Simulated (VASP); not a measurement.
Wanted: the native input for a VASP 6.6.1 run.

| Item | Value |
| --- | --- |
| Task | single point |
| Functional | LDA |
| Potentials or basis | VASP PAW LDA potentials, release 64 (Mg, O) |
| Cutoff | 520 eV |
| k mesh | 9 × 9 × 1 |
| Occupations | gaussian, width 0.02 eV |
| Spin | no spin polarisation |
| Dipole correction | yes |
| Further INCAR settings | ALGO = Normal; EDIFF = 1e-06; NBANDS = 11; NELMDL = -8 |

The structure of MgO lies in POSCAR:

```
MgO
1.0
    3.0820000000      0.0000000000      0.0000000000
   -1.5410000000      2.6690902944      0.0000000000
    0.0000000000      0.0000000000     28.0000000000
Mg O
1 1
Direct
    0.3333333333      0.6666666667      0.5127500000
    0.6666666667      0.3333333333      0.4872500000
```

These files were run (other wordings do the same):

INCAR

```
SYSTEM = MgO
ALGO = Normal
DIPOL = 0.5 0.5 0.500
EDIFF = 1E-6
ENCUT = 520
GGA = CA
GGA_COMPAT = .FALSE.
IDIPOL = 3
ISIF = 2
ISMEAR = 0
LASPH = .TRUE.
LCHARG = .FALSE.
LDIPOL = .TRUE.
LREAL = .FALSE.
LWAVE = .FALSE.
NBANDS = 11
NELM = 120
NELMDL = -8
PREC = Accurate
SIGMA = 0.02
```

KPOINTS

```
k-points
0
G
  9 9 1
  0 0 0
```

Potentials or basis: VASP PAW LDA potentials, release 64 (Mg, O).

Command:

```bash
$ cat potpaw_LDA.64/Mg/POTCAR potpaw_LDA.64/O/POTCAR > POTCAR
$ mpirun -np 1 vasp_std > vasp.out
```

It gave:

| Item | Value |
| --- | --- |
| Largest force | 3.274 eV/Å |
| Band gap on the k mesh | 0.77 eV |

Caveat: semilocal functionals underestimate gaps, and a narrow one can read as zero.

It took 84 s on 1 thread of Intel Xeon 8481C (shared host), peak memory 0.26 GiB.
